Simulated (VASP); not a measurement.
Input of a VASP 6.6.1 run:

File INCAR:

```
  PREC = Accurate
  ENCUT = 520
  EDIFF = 1E-6
  ISMEAR = -1
  SIGMA = 0.01
  LREAL = F
  LASPH = T
  NELM = 120
  ALGO = Normal
  ISIF = 2
  LWAVE = F
  LCHARG = F
  GGA = PE
  NELECT = 196.0
  NBANDS = 116
  GGA_COMPAT = F
```

File KPOINTS:

```
Automatic mesh
0
Gamma
  1 1 1
  0.25 0.25 0.25
```

POSCAR

```
Sn7HO16
1.0
    4.8271707464      4.8271707464      0.0000000000
   -4.8271707464      4.8271707464      0.0000000000
    0.0000000000      0.0000000000      6.4764427897
Sn O H
7 16 1
Direct
    0.0036010129      0.4996025154      0.2502282316
    0.4994099604     -0.0002077538      0.2486933889
    0.0002598400      0.0001261802     -0.0008563880
    0.5033424629      0.4994191122     -0.0024009120
    0.0065106379      0.4994558978      0.7468774012
    0.4997049987      0.0006896986      0.7493550771
    0.0002999105     -0.0008892284      0.4989401342
   -0.0054073327      0.8066249629      0.2487989408
    0.5024237859      0.2979841695      0.2336199967
    0.0030696337      0.1921733596      0.2494611104
    0.5159849975      0.7031736652      0.2302447336
    0.3005421881     -0.0041818220     -0.0017936890
    0.8142168854      0.4928466123     -0.0017517889
    0.1947283422      0.5055338343     -0.0010762993
    0.6993295571      0.0073486755     -0.0000490004
   -0.0055396453      0.8067885447      0.7493639242
    0.4988811130      0.2981682695      0.7619813347
    0.0027487906      0.1922516365      0.7481410912
    0.5089431866      0.7034513694      0.7649172906
    0.3048271052     -0.0035026681      0.4985257234
    0.8018684004      0.4926528140      0.5005280712
    0.1826975614      0.5070065127      0.4970392142
    0.6952992787      0.0024855926      0.4991336217
    0.6582003519      0.4886131580      0.5022951434
```

Potentials or basis: VASP PAW PBE potentials, release 64 (Sn_d, O, H).

The run is started by

```console
$ cat potpaw_PBE.64/Sn_d/POTCAR potpaw_PBE.64/O/POTCAR potpaw_PBE.64/H/POTCAR > POTCAR
$ mpirun -np 1 vasp_std > vasp.out
```

Q: Predict the largest force.

A: 0.123 eV/Å.

Forces in eV/Å, atoms in the order of the input:
```
Sn  -0.003 -0.027 -0.036
Sn  -0.051  0.004 -0.011
Sn   0.022 -0.005 -0.030
Sn  -0.025 -0.038  0.026
Sn  -0.022 -0.008  0.029
Sn   0.007 -0.029 -0.002
Sn   0.018 -0.022  0.007
O   -0.002  0.007 -0.007
O    0.001  0.028  0.000
O   -0.041  0.034  0.005
O    0.002 -0.067  0.037
O   -0.021  0.011  0.072
O   -0.048  0.028 -0.041
O    0.057 -0.007  0.033
O    0.030 -0.017 -0.081
O    0.011 -0.015 -0.013
O   -0.002  0.083  0.004
O   -0.017  0.025  0.019
O    0.059  0.001 -0.014
O    0.002 -0.014  0.000
O   -0.039  0.013 -0.033
O    0.106  0.030  0.054
O   -0.004  0.024 -0.002
H   -0.043 -0.038 -0.013
```

Caveat: the cell carries a net charge on a neutralising background, which shifts energy and pressure.

The PBE single point behind this (24 atoms in its input) took 6 min (wall time) on one MPI rank of Intel Xeon (Emerald Rapids). The host was shared, so the time is rough.
